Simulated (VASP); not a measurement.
# Be (P6_3/mmc) in VASP: further runs

The runs below take Be through elastic constants, with PBEsol.

All numbers are computed with VASP 6.6.1; they aren't measurements. Logs are shortened: lines on timing, memory, paths and dates and some standing lists are left out, and cuts for length are marked.

## 1. The cell of the first run

It takes space group P6_3/mmc (No. 194, hexagonal). The conventional cell has a = 2.233 Å, b = 2.233 Å, c = 3.522 Å, α = 90.00°, β = 90.00°, γ = 120.00°. Be (site symmetry -6m2) has 12 Be at 2.18 to 2.23 Å within 2.9 Å.

## 2. Elastic constants, PBEsol

Input file INCAR:

```
SYSTEM = Be
PREC = Accurate
ENCUT = 600
EDIFF = 1E-8
ISMEAR = -1
SIGMA = 0.1
LREAL = .False.
LASPH = .True.
NELM = 120
ALGO = Normal
ISIF = 3
LWAVE = .False.
LCHARG = .False.
GGA = PS
NBANDS = 9
IBRION = 6
NFREE = 2
POTIM = 0.015
NSW = 1
GGA_COMPAT = .False.
```

Input file KPOINTS:

```
Automatic mesh
0
Gamma
  24 24 14
  0 0 0
```

Input file POSCAR:

```
Be
1.0
    2.2327287951      0.0000000000      0.0000000000
   -1.1163643975      1.9335998563      0.0000000000
    0.0000000000      0.0000000000      3.5215119026
Be
2
Direct
    0.3333333333      0.6666666667      0.2500000000
    0.6666666667      0.3333333333      0.7500000000
```

Potentials or basis: VASP PAW PBE potentials, release 64 (Be).

Launch:

```bash
cat potpaw_PBE.64/Be/POTCAR > POTCAR
mpirun -np 1 vasp_std > vasp.out
```

OUTCAR:

```text
SYSTEM = Be
   PREC = Accurate
   ENCUT = 600
   EDIFF = 1E-8
   ISMEAR = -1
   LREAL = .False.
   LASPH = .True.
   NELM = 120
   ISIF = 3
   GGA = PS
   IBRION = 6
   NFREE = 2
   POTIM = 0.015
   NSW = 1

 ion  position               nearest neighbor table
   1  0.333  0.667  0.250-   2 2.18   2 2.18   2 2.18   2 2.18   2 2.18   2 2.18
   2  0.667  0.333  0.750-   1 2.18   1 2.18   1 2.18   1 2.18   1 2.18   1 2.18

  LATTYP: Found a hexagonal cell.
 ALAT       =     2.2327287951
 C/A-ratio  =     1.5772233109

  Lattice vectors:

 A1 = (   2.2327287951,   0.0000000000,   0.0000000000)
 A2 = (  -1.1163643975,   1.9335998563,   0.0000000000)
 A3 = (   0.0000000000,   0.0000000000,   3.5215119026)

Analysis of symmetry for initial positions (statically):
=====================================================================
 Subroutine PRICEL returns:
 Original cell was already a primitive cell.

 Routine SETGRP: Setting up the symmetry group for a
 hexagonal supercell.

 Subroutine GETGRP returns: Found 24 space group operations
 (whereof 12 operations were pure point group operations)
 out of a pool of 24 trial point group operations.

The static configuration has the point symmetry D_3d.
 The point group associated with its full space group is D_6h.

Analysis of symmetry for dynamics (positions and initial velocities):
=====================================================================
 Subroutine PRICEL returns:
 Original cell was already a primitive cell.

 Routine SETGRP: Setting up the symmetry group for a
 hexagonal supercell.

 Subroutine GETGRP returns: Found 24 space group operations
 (whereof 12 operations were pure point group operations)
 out of a pool of 24 trial point group operations.

The dynamic configuration has the point symmetry D_3d.
 The point group associated with its full space group is D_6h.

 Subroutine INISYM returns: Found 24 space group operations
 (whereof 12 operations are pure point group operations),
 and found     1 'primitive' translations

----------------------------------------------------------------------------------------

                                     Primitive cell

  volume of cell :      15.2031

  direct lattice vectors                    reciprocal lattice vectors
     2.232728795  0.000000000  0.000000000     0.447882431  0.258585042  0.000000000
    -1.116364397  1.933599856  0.000000000     0.000000000  0.517170084  0.000000000
     0.000000000  0.000000000  3.521511903     0.000000000  0.000000000  0.283968939

  length of vectors
     2.232728795  2.232728795  3.521511903     0.517170084  0.517170084  0.283968939

  position of ions in fractional coordinates (direct lattice)
     0.333333333  0.666666667  0.250000000
     0.666666667  0.333333333  0.750000000

  ion indices of the primitive-cell ions
   primitive index   ion index
                 1           1
                 2           2

----------------------------------------------------------------------------------------

 KPOINTS: Automatic mesh

[... 114 lines left out ...]
  free energy    TOTEN  =        -7.99063614 eV

  energy without entropy =       -7.98515301  energy(sigma->0) =       -7.98789457

------------------------ aborting loop because EDIFF is reached ----------------------------------------

  FORCE on cell =-STRESS in cart. coord.  units (eV):
  Direction    XX          YY          ZZ          XY          YZ          ZX
  --------------------------------------------------------------------------------------
  -------------------------------------------------------------------------------------
  Total        0.4151496      0.4151496      0.4216383      0.0000000      0.0000000      0.0000000
  in kB       43.7505481     43.7505481     44.4343540      0.0000000      0.0000000      0.0000000
  external PRESSURE =      43.9784834 kB  Pullay stress =       0.0000000 kB
[... 89 lines left out ...]
  FREE ENERGIE OF THE ION-ELECTRON SYSTEM (eV)
  ---------------------------------------------------
  free  energy   TOTEN  =        -7.9807201199 eV

  energy  without entropy=       -7.9755262722  energy(sigma->0) =       -7.97812320

[... ionic steps 4 to 14 ...]

--------------------------------------- Ionic step       15  -------------------------------------------

 number of electron       4.0000000 magnetization

------------------------ aborting loop because EDIFF is reached ----------------------------------------
[... 67 lines left out ...]
--------------------------------------- Ionic step       17  -------------------------------------------

 number of electron       4.0000000 magnetization

 Free energy of the ion-electron system (eV)
  ---------------------------------------------------
  ext. energy  EPLUGINS =         0.00000000
  ---------------------------------------------------
  free energy    TOTEN  =        -7.98963062 eV

  energy without entropy =       -7.98414301  energy(sigma->0) =       -7.98688682

 E-fermi :   7.3236     XC(G=0): -10.7376

 val. band max:        7.3001961497   @ k =   0.2917   0.2917   0.0000
 cond. band min:       7.3526383538   @ k =   0.2917   0.2500   0.0000
 fundamental gap:      0.0524422041
 Fermi energy:         7.3235720157

 k-point     1 :       0.0000    0.0000    0.0000
  band No.  band energies     occupation
      1      -4.2189      2.00000
      2       2.7223      2.00000
      3       8.5740      0.00001
      4      23.8661      0.00000
      5      23.8661      0.00000
      6      26.7834      0.00000
      7      26.7834      0.00000
      8      28.9122      0.00000
      9      35.1235      0.00000
[... 265 lines left out ...]
 k-point    24 :       0.4583    0.0417    0.0000
  band No.  band energies     occupation
      1       2.0653      2.00000
      2       4.3839      2.00000
      3      10.9165      0.00000
      4      14.2104      0.00000
      5      14.2899      0.00000
      6      15.9916      0.00000
      7      18.7790      0.00000
      8      24.7426      0.00000
      9      28.0454      0.00000

 [... further k-points ...]

------------------------ aborting loop because EDIFF is reached ----------------------------------------

  FORCE on cell =-STRESS in cart. coord.  units (eV):
  Direction    XX          YY          ZZ          XY          YZ          ZX
  --------------------------------------------------------------------------------------
  -------------------------------------------------------------------------------------
  Total        0.4162239      0.4162239      0.4257551      0.0000000      0.0000000      0.0000000
  in kB       43.8637562     43.8637562     44.8682087      0.0000000      0.0000000      0.0000000
  external PRESSURE =      44.1985737 kB  Pullay stress =       0.0000000 kB
[... 17 lines left out ...]
  FREE ENERGIE OF THE ION-ELECTRON SYSTEM (eV)
  ---------------------------------------------------
  free  energy   TOTEN  =        -7.9896306225 eV

  energy  without entropy=       -7.9841430117  energy(sigma->0) =       -7.98688682

 INTERNAL STRAIN TENSORS FROM STRAINED CELLS
 ============================================

 INTERNAL STRAIN TENSOR FOR ION    1 for displacements in x,y,z  (eV/Angst):
          X           Y           Z          XY          YZ          ZX
  --------------------------------------------------------------------------------
  x    -0.00000     0.00000    -0.00000    -2.87149    -0.00000     0.00000
  y    -2.87066     2.87180    -0.00000    -0.00000    -0.00001     0.00001
  z     0.00000     0.00000     0.00000    -0.00000     0.00030     0.00000

 INTERNAL STRAIN TENSORS FROM DISPLACED ATOMS
 ============================================

 INTERNAL STRAIN TENSOR FOR ION    1 for displacements in x,y,z  (eV/Angst):
          X           Y           Z          XY          YZ          ZX
  --------------------------------------------------------------------------------
  x    -0.00000     0.00000     0.00000    -2.91070     0.00000     0.00000
  y    -2.91070     2.91070    -0.00000     0.00000     0.00000     0.00000
  z     0.00000     0.00000     0.00000     0.00000     0.00000     0.00000

 INTERNAL STRAIN TENSOR FOR ION    2 for displacements in x,y,z  (eV/Angst):
          X           Y           Z          XY          YZ          ZX
  --------------------------------------------------------------------------------
  x     0.00000    -0.00000    -0.00000     2.91070     0.00000     0.00000
  y     2.91070    -2.91070     0.00000    -0.00000     0.00000     0.00000
  z    -0.00000     0.00000     0.00000    -0.00000     0.00000    -0.00000

 Eigenvectors and eigenvalues of the dynamical matrix
 ----------------------------------------------------

   1 f  =   22.018034 THz   138.343388 2PiTHz  734.442562 cm-1    91.059231 meV
             X         Y         Z           dx          dy          dz
     -0.000000  1.289067  0.880378     0.000000    0.000000   -0.707107
      1.116364  0.644533  2.641134     0.000000    0.000000    0.707107
[... 21 lines left out ...]
   6 f  =    0.000000 THz     0.000000 2PiTHz    0.000000 cm-1     0.000000 meV
             X         Y         Z           dx          dy          dz
     -0.000000  1.289067  0.880378     0.000000   -0.000000    0.707107
      1.116364  0.644533  2.641134     0.000000    0.000000    0.707107

--------------------------------------------------------------------------------------------------------

 ELASTIC MODULI CONTR FROM IONIC RELAXATION (kBar)
 Direction    XX          YY          ZZ          XY          YZ          ZX
 --------------------------------------------------------------------------------
 XX        -234.7179    234.7179     -0.0000     -0.0000      0.0000     -0.0000
 YY         234.7179   -234.7179      0.0000     -0.0000      0.0000     -0.0000
 ZZ          -0.0000      0.0000     -0.0000      0.0000      0.0000      0.0000
 XY          -0.0000     -0.0000      0.0000   -234.7179      0.0000     -0.0000
 YZ           0.0000      0.0000      0.0000      0.0000      0.0000      0.0000
 ZX          -0.0000     -0.0000      0.0000     -0.0000      0.0000     -0.0000
 --------------------------------------------------------------------------------

 TOTAL ELASTIC MODULI (kBar)
 Direction    XX          YY          ZZ          XY          YZ          ZX
 --------------------------------------------------------------------------------
 XX        3100.8795    623.9288    123.9436      0.0000      0.0000      0.0000
 YY         623.9288   3100.8795    123.9436      0.0000     -0.0000     -0.0000
 ZZ         123.9436    123.9436   4109.9476      0.0000      0.0000      0.0000
 XY           0.0000      0.0000      0.0000   1238.4754      0.0000      0.0000
 YZ           0.0000     -0.0000      0.0000      0.0000   1770.2037      0.0000
 ZX          -0.0000     -0.0000      0.0000      0.0000      0.0000   1770.2037
 --------------------------------------------------------------------------------
```

It took 24 min on 1 thread of Oxide Virtual Turin-like, shared host; peak memory 0.67 GiB.

Results:

| Quantity | Value |
| --- | --- |
| Voigt bulk modulus | 138 GPa |
| Highest phonon frequency at Γ | 734 cm⁻¹ |

Phonon frequencies in cm⁻¹ (negative: imaginary):
```csv
q point,frequencies
"(0.000, 0.000, 0.000)",0 0 0 479 479 734
```

Elastic tensor in Voigt notation (GPa, in the Cartesian axes of the cell as first typed):
```
314  67  17   0   0   0
 67 314  17   0   0   0
 17  17 415   0   0   0
  0   0   0 177   0   0
  0   0   0   0 177   0
  0   0   0   0   0 124
```

Clamped-ion elastic tensor (GPa):
```
338  43  17   0   0   0
 43 338  17   0   0   0
 17  17 415   0   0   0
  0   0   0 177   0   0
  0   0   0   0 177   0
  0   0   0   0   0 147
```

On the elastic constants: the cell is under a pressure of 4.4 GPa, the mean of the first three numbers on the first "in kB" line of OUTCAR. By the convention of its IBRION = 6 tables, VASP leaves the pressure out of the nine constants of the upper-left block (C11, C12, …, C33). The slopes of stress against strain, which give the moduli and decide stability, include it. So 4.4 GPa was added to those nine, and the others, such as C44, are unchanged. That makes C11 314 GPa in place of 310, and the Voigt bulk modulus 138 GPa in place of 134. The table in the OUTCAR excerpt is as VASP printed it.

Caveat: the cell is under stress, which shifts elastic constants; the PAW data sets were made with another functional, which shifts forces and pressure a little.

## 3. Elastic constants, PBEsol

This run uses another cell than the first one, of 7.78 Å³/atom.

Input file INCAR:

```
SYSTEM = Be
ALGO = Normal ; EDIFF = 1E-8
ENCUT = 600 ; GGA = PS
GGA_COMPAT = .FALSE. ; IBRION = 6
ISIF = 3 ; ISMEAR = -1
LASPH = .TRUE. ; LCHARG = .FALSE.
LREAL = .FALSE. ; LWAVE = .FALSE.
NBANDS = 9 ; NELM = 120
NFREE = 2 ; NSW = 1
POTIM = 0.015 ; PREC = Accurate
SIGMA = 0.1
```

Input file KPOINTS:

```
k-points
0
G
  24 24 14
  0 0 0
```

Input file POSCAR:

```
Be
1.0
    2.2504757214      0.0000000000      0.0000000000
   -1.1252378607      1.9489691453      0.0000000000
    0.0000000000      0.0000000000      3.5456578737
Be
2
Direct
    0.3333333333      0.6666666667      0.2500000000
    0.6666666667      0.3333333333      0.7500000000
```

Potentials or basis: VASP PAW PBE potentials, release 64 (Be).

Launch:

```bash
cat potpaw_PBE.64/Be/POTCAR > POTCAR
mpirun -np 1 vasp_std > vasp.out
```

Run time: 29 min. Hardware: 1 thread of Oxide Virtual Turin-like, shared host; peak memory 0.67 GiB.

Results (log left out):

```
Voigt bulk modulus            : 129 GPa
Highest phonon frequency at Γ : 713 cm⁻¹
```

Phonon frequencies in cm⁻¹ (negative: imaginary):
| q point | frequencies |
| --- | --- |
| (0.000, 0.000, 0.000) | 0 0 0 471 471 713 |

Elastic tensor in Voigt notation (GPa, in the Cartesian axes of the cell as first typed):
```
298  58  13   0   0   0
 58 298  13   0   0   0
 13  13 393   0   0   0
  0   0   0 171   0   0
  0   0   0   0 171   0
  0   0   0   0   0 120
```

Clamped-ion elastic tensor (GPa):
```
319  37  13   0   0   0
 37 319  13   0   0   0
 13  13 393   0   0   0
  0   0   0 171   0   0
  0   0   0   0 171   0
  0   0   0   0   0 141
```

On the elastic constants: here the cell is under a pressure of 1.4 GPa, so 1.4 GPa was added to the nine constants of the upper-left block (C11, C12, …, C33). That makes C11 298 GPa in place of 297, and the Voigt bulk modulus 129 GPa in place of 127.

Caveat: the cell is under stress, which shifts elastic constants; the PAW data sets were made with another functional, which shifts forces and pressure a little.
